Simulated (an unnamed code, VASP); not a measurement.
# BaF2 in VASP and in the unnamed code

```xyz
3
Lattice="0.0000 3.1000 2.9450 3.1000 0.0000 2.9450 3.1000 3.1000 0.0000" Properties=species:S:1:pos:R:3 pbc="T T T"
Ba    0.0000    0.0000    0.0000
F     1.5500    1.5500    1.4725
F     4.6501    4.6501    4.4176
```

Change from the starting cell: strain +0.000 along x and y, -0.050 along z, atoms carried along.

Alike in both runs: task single point; functional PBE; k mesh 6 × 6 × 6; occupations gaussian, width 0.05 eV; no spin polarisation.

|  | VASP | unnamed code |
| --- | --- | --- |
| version | VASP 6.6.1 | unnamed code |
| potentials or method | VASP PAW PBE potentials, release 64 (Ba_sv, F), cutoff 600 eV | scalar-relativistic, plane waves, PAW |
| valence electrons in the cell | 24 | 24 |

The unnamed code gave:

```
gap on the k mesh at the Fermi level (eV)                     : 6.98
least direct gap on the mesh (eV)                             : 7.04
pressure (GPa)                                                : 4.7
traceless stress, the component that is largest in VASP (GPa) : 1.63
```

Problem. What did VASP give for the same quantities?

Solution. gap on the k mesh at the Fermi level (eV): 6.89; least direct gap on the mesh (eV): 6.94; pressure (GPa): 5.9; traceless stress, the component that is largest in VASP (GPa): 1.56.

Spin-orbit coupling is off throughout.

Run times:

|  | VASP | unnamed code |
| --- | --- | --- |
| wall time | not given | 1.8 s |
| run on | 1 core | 1 thread |
| processor | Intel Xeon 8259CL | Intel Xeon Platinum 8259CL (Skylake/Cascade Lake) |
| launch command | `mpirun -np 1 vasp_std > vasp.out` | `dft run input.yaml --threads 1 --pin off --max-ram 2560MiB --backend cpu --events-out ev --progress --plain --runs-dir out` |

Each run was timed once on a host shared with other jobs, which can slow it. A run may also have computed things that aren't shown. The unnamed code was a development build. These times show the scale of the cost.
